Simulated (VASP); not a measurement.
# Na3SBr (Pm-3m) in VASP: a series of runs

Aim: see how the results for Na3SBr move with the level of theory and the settings. Levels: r2SCAN, PBE. Tasks: single point.

All numbers are computed with VASP 6.6.1; they aren't measurements. Logs are shortened: lines on timing, memory, paths and dates and some standing lists are left out, and cuts for length are marked.

### Step 1. The cell of the first run

Symmetry: Pm-3m, No. 221, cubic system. Conventional cell: a = 5.268 Å, b = 5.268 Å, c = 5.268 Å, α = 90.00°, β = 90.00°, γ = 90.00°. Br (site symmetry m-3m) has 12 Na at 3.73 Å and 8 S at 4.56 Å within 4.9 Å. Within 3.5 Å of S (site symmetry m-3m) lie 6 Na at 2.63 Å. Within 3.5 Å of Na (site symmetry 4/mmm) lie 2 S at 2.63 Å.

### Step 2. Single point, r2SCAN (29.24 Å³/atom)

The input, POSCAR:

```
Na3SBr
1.0
    5.2680105083      0.0000000000      0.0000000000
    0.0000000000      5.2680105083      0.0000000000
    0.0000000000      0.0000000000      5.2680105083
Br S Na
1 1 3
Direct
    0.0000000000      0.0000000000      0.0000000000
    0.5000000000      0.5000000000      0.5000000000
    0.5000000000      0.5000000000      0.0000000000
    0.5000000000      0.0000000000      0.5000000000
    0.0000000000      0.5000000000      0.5000000000
```

The input, INCAR.step1:

```
  PREC = Accurate
  ENCUT = 520
  ISMEAR = 0
  SIGMA = 0.01
  LREAL = False
  LASPH = True
  NELM = 80
  NBANDS = 25
  GGA = PE
  ALGO = Normal
  EDIFF = 1E-4
  LWAVE = True
  LCHARG = False
```

The input, INCAR.step2:

```
  PREC = Accurate
  ENCUT = 520
  EDIFF = 1E-7
  ISMEAR = 0
  SIGMA = 0.01
  LREAL = False
  LASPH = True
  NELM = 80
  ALGO = Normal
  ISIF = 2
  LWAVE = False
  LCHARG = True
  METAGGA = R2SCAN
  LMIXTAU = True
  LELF = True
  LVHAR = True
  NBANDS = 25
  ISTART = 1
```

The input, KPOINTS:

```
Automatic mesh
0
Gamma
  4 4 4
```

Potentials or basis: VASP PAW PBE potentials, release 64 (Br, S, Na_pv).

Command:

```bash
cat potpaw_PBE.64/Br/POTCAR potpaw_PBE.64/S/POTCAR potpaw_PBE.64/Na_pv/POTCAR > POTCAR
cp INCAR.step1 INCAR
mpirun -np 1 vasp_std > vasp.out
cp INCAR.step2 INCAR
mpirun -np 1 vasp_std > vasp.out
```

OUTCAR:

```text
PREC = Accurate
   ENCUT = 520
   EDIFF = 1E-7
   ISMEAR = 0
   LREAL = False
   LASPH = True
   NELM = 80
   ISIF = 2
   METAGGA = R2SCAN
   ISTART = 1

 ion  position               nearest neighbor table
   1  0.000  0.000  0.000-
   2  0.500  0.500  0.500-   3 2.63   4 2.63   5 2.63   3 2.63   4 2.63   5 2.63
   3  0.500  0.500  0.000-   2 2.63   2 2.63
   4  0.500  0.000  0.500-   2 2.63   2 2.63
   5  0.000  0.500  0.500-   2 2.63   2 2.63

  LATTYP: Found a simple cubic cell.
 ALAT       =     5.2680105083

  Lattice vectors:

 A1 = (   5.2680105083,   0.0000000000,   0.0000000000)
 A2 = (   0.0000000000,   5.2680105083,   0.0000000000)
 A3 = (   0.0000000000,   0.0000000000,   5.2680105083)

Analysis of symmetry for initial positions (statically):
=====================================================================
 Subroutine PRICEL returns:
 Original cell was already a primitive cell.

 Routine SETGRP: Setting up the symmetry group for a
 simple cubic supercell.

 Subroutine GETGRP returns: Found 48 space group operations
 (whereof 48 operations were pure point group operations)
 out of a pool of 48 trial point group operations.

The static configuration has the point symmetry O_h .

Analysis of symmetry for dynamics (positions and initial velocities):
=====================================================================
 Subroutine PRICEL returns:
 Original cell was already a primitive cell.

 Routine SETGRP: Setting up the symmetry group for a
 simple cubic supercell.

 Subroutine GETGRP returns: Found 48 space group operations
 (whereof 48 operations were pure point group operations)
 out of a pool of 48 trial point group operations.

The dynamic configuration has the point symmetry O_h .

 Subroutine INISYM returns: Found 48 space group operations
 (whereof 48 operations are pure point group operations),
 and found     1 'primitive' translations

----------------------------------------------------------------------------------------

                                     Primitive cell

  volume of cell :     146.1975

  direct lattice vectors                    reciprocal lattice vectors
     5.268010508  0.000000000  0.000000000     0.189824982  0.000000000  0.000000000
     0.000000000  5.268010508  0.000000000     0.000000000  0.189824982  0.000000000
     0.000000000  0.000000000  5.268010508     0.000000000  0.000000000  0.189824982

  length of vectors
     5.268010508  5.268010508  5.268010508     0.189824982  0.189824982  0.189824982

  position of ions in fractional coordinates (direct lattice)
     0.000000000  0.000000000  0.000000000
     0.500000000  0.500000000  0.500000000
     0.500000000  0.500000000  0.000000000
     0.500000000  0.000000000  0.500000000
     0.000000000  0.500000000  0.500000000

  ion indices of the primitive-cell ions
   primitive index   ion index
                 1           1
                 2           2
                 3           3
                 4           4
                 5           5

----------------------------------------------------------------------------------------

 KPOINTS: Automatic mesh

Automatic generation of k-mesh.
 Grid dimensions read from file:
 generate k-points for:    4    4    4

 Generating k-lattice:

  Cartesian coordinates                     Fractional coordinates (reciprocal lattice)
     0.047456246  0.000000000  0.000000000     0.250000000  0.000000000  0.000000000
     0.000000000  0.047456246  0.000000000     0.000000000  0.250000000  0.000000000
     0.000000000  0.000000000  0.047456246     0.000000000  0.000000000  0.250000000

  Length of vectors
     0.047456246  0.047456246  0.047456246

  Shift w.r.t. Gamma in fractional coordinates (k-lattice)
     0.000000000  0.000000000  0.000000000

 Subroutine IBZKPT returns following result:
 ===========================================

 Found     10 irreducible k-points:

 Following reciprocal coordinates:
            Coordinates               Weight
  0.000000  0.000000  0.000000      1.000000
  0.250000  0.000000  0.000000      6.000000
  0.500000  0.000000  0.000000      3.000000
  0.250000  0.250000  0.000000     12.000000
  0.500000  0.250000  0.000000     12.000000
  0.500000  0.500000  0.000000      3.000000
  0.250000  0.250000  0.250000      8.000000
  0.500000  0.250000  0.250000     12.000000
  0.500000  0.500000  0.250000      6.000000
  0.500000  0.500000  0.500000      1.000000
   k-points           NKPTS =     10   k-points in BZ     NKDIM =     10   number of bands    NBANDS=     25
   number of dos      NEDOS =    301   number of ions     NIONS =      5
   total plane-waves  NPLWV =  64000
   dimension x,y,z NGX =    40 NGY =   40 NGZ =   40
   dimension x,y,z NGXF=    80 NGYF=   80 NGZF=   80
   ions per type =               1   1   3
   NGX,Y,Z   is equivalent  to a cutoff of  12.62, 12.62, 12.62 a.u.
   NGXF,Y,Z  is equivalent  to a cutoff of  25.25, 25.25, 25.25 a.u.
 SYSTEM =  unknown system
   PREC   = accura    normal or accurate (medium, high low for compatibility)
   ISTART =      1    job   : 0-new  1-cont  2-samecut
   ICHARG =      0    charge: 1-file 2-atom 10-const
   ISPIN  =      1    spin polarized calculation?
   LNONCOLLINEAR =      F non collinear calculations
   LSORBIT =      F    spin-orbit coupling
   LASPH  =      T    aspherical Exc in radial PAW
   ENCUT  =  520.0 eV  38.22 Ry    6.18 a.u.   9.80  9.80  9.80*2*pi/ulx,y,z
   NELM   =     80;   NELMIN=  2; NELMDL=  0     # of ELM steps
   EDIFF  = 0.1E-06   stopping-criterion for ELM
   LREAL  =      F    real-space projection
   EDIFFG = 0.1E-05   stopping-criterion for IOM
   NSW    =      0    number of steps for IOM
   IBRION =     -1    ionic relax: 0-MD 1-quasi-New 2-CG
   NFREE  =      0    steps in history (QN), initial steepest desc. (CG)
   ISIF   =      2    stress and relaxation
   ISYM   =      2    0-nonsym 1-usesym 2-fastsym
   POTIM  = 0.5000    time-step for ionic-motion
   TEBEG  =    0.0;   TEEND  =   0.0 temperature during run
   PSTRESS=    0.0 pullay stress
   NELECT =      34.0000    total number of electrons
   NUPDOWN=      -1.0000    fix difference up-down
   EMIN   =  10.00;   EMAX   =-10.00  energy-range for DOS
   EFERMI =   0.00;   METHOD = LEGACY
   ISMEAR =     0;   SIGMA  =   0.01  broadening in eV -4-tet -1-fermi 0-gaus
   EFERMI_NEDOS =   21; number of points for ismear=-14 and -15
   IALGO  =     38    algorithm
   IMIX   =      4    mixing-type and parameters
     AMIX     =   0.40;   BMIX     =  1.00
     AMIX_MAG =   1.60;   BMIX_MAG =  1.00
  volume/ion in A,a.u.               =      29.24       197.32
  Fermi-wavevector in a.u.,A,eV,Ry     =   1.006749  1.902480 13.790095  1.013543
  Thomas-Fermi vector in A             =   2.139511
   LORBIT       =      0    0 simple, 1 ext, 2 COOP (PROOUT), +10 PAW based schemes
   METAGGA = R2SCAN    functional components
   LHFCALC =     F    Hartree Fock is set to
   AEXX    =    0.0000 exact exchange contribution
   IVDW    =     0    specifies the selected vdW correction
   LEPSILON=     F    determine dielectric tensor
   LRPA    =     F    only Hartree local field effects (RPA)
 non-spin polarized calculation
 Gauss-broadening in eV      SIGMA  =   0.01
  energy-cutoff  :      520.00
  volume of cell :      146.20
 maximum number of plane-waves:      3952
 NGX is ok and might be reduce to    40

 number of electron      34.0000017 magnetization

 Free energy of the ion-electron system (eV)
  ---------------------------------------------------
  ext. energy  EPLUGINS =         0.00000000
  ---------------------------------------------------
  free energy    TOTEN  =       -38.70191730 eV

  energy without entropy =      -38.70191730  energy(sigma->0) =      -38.70191730

 E-fermi :  -0.9773     XC(G=0):  -7.5279

 val. band max:       -1.0412868742   @ k =   0.0000   0.0000   0.0000
 cond. band min:       1.9988388801   @ k =   0.0000   0.0000   0.0000
 fundamental gap:      3.0401257543
 Fermi energy:        -0.9772599200

 k-point     1 :       0.0000    0.0000    0.0000
  band No.  band energies     occupation
      1     -24.1955      2.00000
      2     -24.1955      2.00000
      3     -24.1955      2.00000
      4     -24.1900      2.00000
      5     -24.1900      2.00000
      6     -24.1900      2.00000
[... 17 lines left out ...]
     24       8.7614      0.00000
     25       8.7614      0.00000

 k-point     2 :       0.2500    0.0000    0.0000
  band No.  band energies     occupation
      1     -24.1949      2.00000
      2     -24.1945      2.00000
      3     -24.1945      2.00000
      4     -24.1906      2.00000
      5     -24.1906      2.00000
      6     -24.1901      2.00000
[... 17 lines left out ...]
     24       7.9900      0.00000
     25       8.1052      0.00000

 k-point     3 :       0.5000    0.0000    0.0000
  band No.  band energies     occupation
      1     -24.1942      2.00000
      2     -24.1927      2.00000
      3     -24.1927      2.00000
      4     -24.1919      2.00000
      5     -24.1919      2.00000
      6     -24.1903      2.00000
[... 17 lines left out ...]
     24       7.5535      0.00000
     25       7.5535      0.00000

 k-point     4 :       0.2500    0.2500    0.0000
  band No.  band energies     occupation
      1     -24.1977      2.00000
      2     -24.1937      2.00000
      3     -24.1929      2.00000
      4     -24.1920      2.00000
      5     -24.1909      2.00000
      6     -24.1869      2.00000
[... 17 lines left out ...]
     24       7.1553      0.00000
     25       8.9515      0.00000
[... 85 lines left out ...]
 k-point     8 :       0.5000    0.2500    0.2500
  band No.  band energies     occupation
      1     -24.1995      2.00000
      2     -24.1984      2.00000
      3     -24.1971      2.00000
      4     -24.1874      2.00000
      5     -24.1857      2.00000
      6     -24.1848      2.00000
[... 17 lines left out ...]
     24       8.6499      0.00000
     25       9.3814      0.00000

 k-point     9 :       0.5000    0.5000    0.2500
  band No.  band energies     occupation
      1     -24.2018      2.00000
      2     -24.1989      2.00000
      3     -24.1989      2.00000
      4     -24.1852      2.00000
      5     -24.1852      2.00000
      6     -24.1825      2.00000
[... 17 lines left out ...]
     24       9.0678      0.00000
     25       9.5589      0.00000

 k-point    10 :       0.5000    0.5000    0.5000
  band No.  band energies     occupation
      1     -24.2017      2.00000
      2     -24.2017      2.00000
      3     -24.2017      2.00000
      4     -24.1825      2.00000
      5     -24.1825      2.00000
      6     -24.1825      2.00000
[... 17 lines left out ...]
     24       7.9308      0.00000
     25       8.4535      0.00000

------------------------ aborting loop because EDIFF is reached ----------------------------------------

  FORCE on cell =-STRESS in cart. coord.  units (eV):
  Direction    XX          YY          ZZ          XY          YZ          ZX
  --------------------------------------------------------------------------------------
  -------------------------------------------------------------------------------------
  Total       -0.5776422     -0.5776422     -0.5776422      0.0000000      0.0000000      0.0000000
  in kB       -6.3303772     -6.3303772     -6.3303772      0.0000000      0.0000000      0.0000000
  external PRESSURE =      -6.3303772 kB  Pullay stress =       0.0000000 kB

 VOLUME and BASIS-vectors are now :
 -----------------------------------------------------------------------------
  energy-cutoff  :      520.00
  volume of cell :      146.20
      direct lattice vectors                 reciprocal lattice vectors
     5.268010508  0.000000000  0.000000000     0.189824982  0.000000000  0.000000000
     0.000000000  5.268010508  0.000000000     0.000000000  0.189824982  0.000000000
     0.000000000  0.000000000  5.268010508     0.000000000  0.000000000  0.189824982

 POSITION                                       TOTAL-FORCE (eV/Angst)
 -----------------------------------------------------------------------------------
      0.00000      0.00000      0.00000         0.000000      0.000000      0.000000
      2.63401      2.63401      2.63401         0.000000      0.000000      0.000000
      2.63401      2.63401      0.00000         0.000000      0.000000      0.000000
      2.63401      0.00000      2.63401         0.000000      0.000000      0.000000
      0.00000      2.63401      2.63401         0.000000      0.000000      0.000000
 -----------------------------------------------------------------------------------
    total drift:                               -0.000000      0.000000     -0.000000

  FREE ENERGIE OF THE ION-ELECTRON SYSTEM (eV)
  ---------------------------------------------------
  free  energy   TOTEN  =       -38.7019173009 eV

  energy  without entropy=      -38.7019173009  energy(sigma->0) =      -38.70191730
```

Run time: 2.5 min. Hardware: 1 thread of AMD EPYC 7R13 (Zen 3), shared host; peak memory 0.24 GiB.

What came out:

- Free energy: -38.7019 eV
- Pressure: -0.6 GPa
- Band gap on the k mesh: 3.04 eV

Caveat: the PAW data sets were made with another functional, which shifts forces and pressure a little.

### Step 3. Single point, PBE (28.21 Å³/atom)

This run uses another cell than the first one, of 28.21 Å³/atom.

The input, INCAR:

```
SYSTEM = Na3SBr
ALGO = Normal ; EDIFF = 1E-6
ENCUT = 520 ; GGA = PE
ISIF = 2 ; ISMEAR = 0
LASPH = .True. ; LCHARG = .False.
LREAL = .False. ; LWAVE = .False.
NBANDS = 25 ; NELM = 80
PREC = Accurate ; SIGMA = 0.01
```

The input, KPOINTS:

```
k-points
0
Gamma
  4 4 4
  0 0 0
```

Edit POSCAR of step 2 so:

```diff
@@ -2,5 +2,5 @@
 1.0
-    5.2680105083      0.0000000000      0.0000000000
-    0.0000000000      5.2680105083      0.0000000000
-    0.0000000000      0.0000000000      5.2680105083
+    5.2056026162      0.0000000000      0.0000000000
+    0.0000000000      5.2056026162      0.0000000000
+    0.0000000000      0.0000000000      5.2056026162
 Br S Na
```

Potentials or basis: VASP PAW PBE potentials, release 64 (Br, S, Na_pv).

Command:

```bash
cat potpaw_PBE.64/Br/POTCAR potpaw_PBE.64/S/POTCAR potpaw_PBE.64/Na_pv/POTCAR > POTCAR
mpirun -np 1 vasp_std > vasp.out
```

Run time: 25 s. Hardware: 1 thread of AMD EPYC 9R45 (Zen 5), shared host; peak memory 0.21 GiB.

Results (log left out):

```
Free energy            : -15.5617 eV
Pressure               : 0.7 GPa
Band gap on the k mesh : 2.57 eV
```

Levels at points of the mesh, in eV from the valence-band top:
| k point | band 13 | band 14 | band 15 | band 16 | band 17 | band 18 | band 19 | band 20 | band 21 | band 22 |
| --- | --- | --- | --- | --- | --- | --- | --- | --- | --- | --- |
| (0.00, 0.00, 0.00) | -1.26 | -1.26 | 0.00 | 0.00 | 0.00 | 2.57 | 5.22 | 5.22 | 8.12 | 8.12 |
| (0.50, 0.00, 0.00) | -1.10 | -1.10 | -0.84 | -0.19 | -0.19 | 4.80 | 5.12 | 6.22 | 7.16 | 7.61 |
| (0.50, 0.50, 0.00) | -1.81 | -1.05 | -0.22 | -0.22 | -0.15 | 4.39 | 4.98 | 6.63 | 6.63 | 7.00 |
| (0.50, 0.50, 0.50) | -1.42 | -1.42 | -0.71 | -0.71 | -0.71 | 6.23 | 6.23 | 6.23 | 6.75 | 6.75 |

### Step 4. Single point, PBE (29.96 Å³/atom)

This run uses another cell than the first one, of 29.96 Å³/atom.

The input, INCAR:

```
SYSTEM = Na3SBr
  PREC = Accurate
  ENCUT = 520
  EDIFF = 1E-6
  ISMEAR = 0
  SIGMA = 0.01
  LREAL = .False.
  LASPH = .True.
  NELM = 60
  ALGO = Normal
  ISIF = 2
  LWAVE = .False.
  LCHARG = .False.
  GGA = PE
  NBANDS = 25
```

The input, KPOINTS:

```
Automatic mesh
0
Gamma
  4 4 4
  0 0 0
```

Edit POSCAR of step 3 so:

```diff
@@ -2,5 +2,5 @@
 1.0
-    5.2056026162      0.0000000000      0.0000000000
-    0.0000000000      5.2056026162      0.0000000000
-    0.0000000000      0.0000000000      5.2056026162
+    5.3107946466      0.0000000000      0.0000000000
+    0.0000000000      5.3107946466      0.0000000000
+    0.0000000000      0.0000000000      5.3107946466
 Br S Na
```

Command:

```bash
cat potpaw_PBE.64/Br/POTCAR potpaw_PBE.64/S/POTCAR potpaw_PBE.64/Na_pv/POTCAR > POTCAR
mpirun -np 1 vasp_std > vasp.out
```

It took 33 s on 1 thread of Intel Xeon 8481C, shared host; peak memory 0.25 GiB.

The run converged. Its results:

```
Free energy            : -15.5658 eV
Pressure               : -0.5 GPa
Band gap on the k mesh : 2.47 eV
```

Levels at points of the mesh, in eV from the valence-band top:
```
           k point  band 13  band 14  band 15  band 16  band 17  band 18  band 19  band 20  band 21  band 22
(0.00, 0.00, 0.00)    -1.16    -1.16     0.00     0.00     0.00     2.47     5.17     5.17     8.07     8.07
(0.50, 0.00, 0.00)    -1.01    -1.01    -0.77    -0.17    -0.17     4.66     4.86     6.19     6.92     7.46
(0.50, 0.50, 0.00)    -1.66    -0.97    -0.20    -0.20    -0.13     4.35     4.83     6.58     6.58     6.72
(0.50, 0.50, 0.50)    -1.30    -1.30    -0.64    -0.64    -0.64     6.06     6.06     6.06     6.56     6.56
```

### Step 5. Summary

| level | cell | gap on the mesh (eV) | pressure (GPa) |
| --- | --- | --- | --- |
| r2SCAN | a = 5.268 Å, 5 atoms | 3.04 | -0.6 |
| PBE | a = 5.206 Å, 5 atoms | 2.57 | 0.7 |
| PBE | a = 5.311 Å, 5 atoms | 2.47 | -0.5 |

Alike in all rows: task single point; potentials or basis VASP PAW PBE potentials, release 64 (Br, S, Na_pv); no spin polarisation; k mesh 4 × 4 × 4; cutoff (eV) 520; smearing gaussian 0.01 eV.

Caveats: the PAW data sets were made with another functional, which shifts forces and pressure a little (at least some runs).

Total energies depend on the potentials used, so only differences within one code and one set of settings carry meaning.
